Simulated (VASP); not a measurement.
Here is a VASP 6.6.1 calculation.

INCAR

```
PREC = Accurate
ENCUT = 520
EDIFF = 1E-6
ISMEAR = -1
SIGMA = 0.05
LREAL = F
LASPH = T
NELM = 80
ALGO = Normal
ISIF = 2
LWAVE = F
LCHARG = F
GGA = PS
NBANDS = 46
```

File KPOINTS:

```
regular mesh
0
Gamma
  7 7 7
```

POSCAR

```
GaCuSe2
1.0
   -2.7715784534      2.7715784534      5.4384908663
    2.7715784534     -2.7715784534      5.4384908663
    2.7715784534      2.7715784534     -5.4384908663
Se Ga Cu
4 2 2
Direct
    0.1256200000      0.6250000000      0.0006200000
    0.8750000000      0.8743800000      0.4993800000
    0.6243800000      0.1250000000      0.9993800000
    0.3750000000      0.3756200000      0.5006200000
    0.2500000000      0.7500000000      0.5000000000
    0.5000000000      0.5000000000      0.0000000000
    0.7500000000      0.2500000000      0.5000000000
    0.0000000000      0.0000000000      0.0000000000
```

Potentials or basis: VASP PAW PBE potentials, release 64 (Se, Ga_d, Cu).

Command:

```console
$ cat potpaw_PBE.64/Se/POTCAR potpaw_PBE.64/Ga_d/POTCAR potpaw_PBE.64/Cu/POTCAR > POTCAR
$ mpirun -np 1 vasp_std > vasp.out
```

Estimate the band gap on the k mesh.

0.37 eV.

What does it give for the pressure?

2.6 GPa.

Stress tensor (GPa, compression positive):
```
2.50 0.00 0.00
0.00 2.50 0.00
0.00 0.00 2.69
```

Caveat: semilocal functionals underestimate gaps, and a narrow one can read as zero; the PAW data sets were made with another functional, which shifts forces and pressure a little.

The PBEsol single point behind this (8 atoms in its input) took 11 min on one MPI rank of virtual AMD Turin. The host was shared with other jobs, which can slow a run.
